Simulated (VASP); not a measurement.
## Li3ZrN: relaxation of cell and atoms with PBE

Li3ZrN:

```xyz
5
Lattice="4.4124 0.0000 0.0000 -2.2062 3.8213 0.0000 0.0000 0.0000 4.2543" Properties=species:S:1:pos:R:3 pbc="T T T"
Li    2.2062    0.0000    2.1271
Li   -1.1031    1.9106    2.1271
Li    1.1031    1.9106    2.1271
Zr    0.0000    0.0000    0.0000
N     0.0000    0.0000    2.1271
```

The cell was generated, and may not be a known phase.

```yaml
Program: VASP 6.6.1
Task: relaxation of cell and atoms
Functional: PBE
Potentials_or_basis: VASP PAW PBE potentials, release 64 (Li_sv, Zr_sv, N)
Cutoff: 600 eV
k_mesh: 12 × 12 × 10
Occupations: gaussian, width 0.1 eV
Spin: no spin polarisation
Dipole_correction: no
Further_INCAR_settings: ALGO = Normal; EDIFF = 1e-06; IBRION = 2; EDIFFG = -0.01; NSW = 100; ISIF = 3
```

The relaxed volume is 14.41 Å³/atom, the relaxed cell is a = 4.425 Å, b = 4.425 Å, c = 4.248 Å, α = 90.00°, β = 90.00°, γ = 120.00° and the space group after relaxing (to 0.1 Å) is P6/mmm (No. 191). The energy gained by relaxing is 0.1 meV/atom. The ionic steps are 8 and the pressure after relaxing is 0.0 GPa. The band gap on the k mesh is zero (bands 13 and 14 overlap by 0.75 eV).

The path:
```csv
step,energy change (eV),largest force (eV/Å),pressure (GPa),volume (Å³)
1,0.0000,0.0000,0.03,71.73
2,-0.0001,0.0000,0.10,71.76
3,-0.0001,0.0000,0.13,71.77
4,-0.0001,0.0000,0.21,71.80
5,-0.0001,0.0000,0.16,71.78
6,-0.0002,0.0000,0.10,71.89
7,-0.0002,0.0000,0.09,71.94
8,-0.0003,0.0000,0.01,72.05
```

Final structure:
```
Li Zr N
1.0
     4.42530    0.00000    0.00000
    -2.21265    3.83242    0.00000
     0.00000    0.00000    4.24822
Li Zr N
3 1 1
Direct
  0.50000 0.00000 0.50000
  0.00000 0.50000 0.50000
  0.50000 0.50000 0.50000
  0.00000 0.00000 0.00000
  0.00000 0.00000 0.50000
```

Levels at points of the mesh, in eV from the Fermi level:
```csv
k point,band 11,band 12,band 13,band 14,band 15,band 16
"(0.00, 0.00, 0.00)",-3.39,-2.41,0.37,0.37,0.80,1.01
"(0.50, 0.00, 0.00)",-2.05,-1.95,-0.55,0.56,0.70,1.47
"(0.00, 0.00, 0.50)",-4.83,-3.03,0.37,0.37,0.61,1.30
"(0.50, 0.00, 0.50)",-4.70,-1.32,-0.81,0.87,1.75,2.13
```

It took 3.8 min on 1 thread of Intel(R) Xeon(R) 6975P-C (Granite Rapids), on a shared host, peak memory 0.34 GiB.

Caveat: the cutoff is under 1.25 times the usual one of these potentials, so pressure, stress and relaxed cells hold a basis-set (Pulay) error.
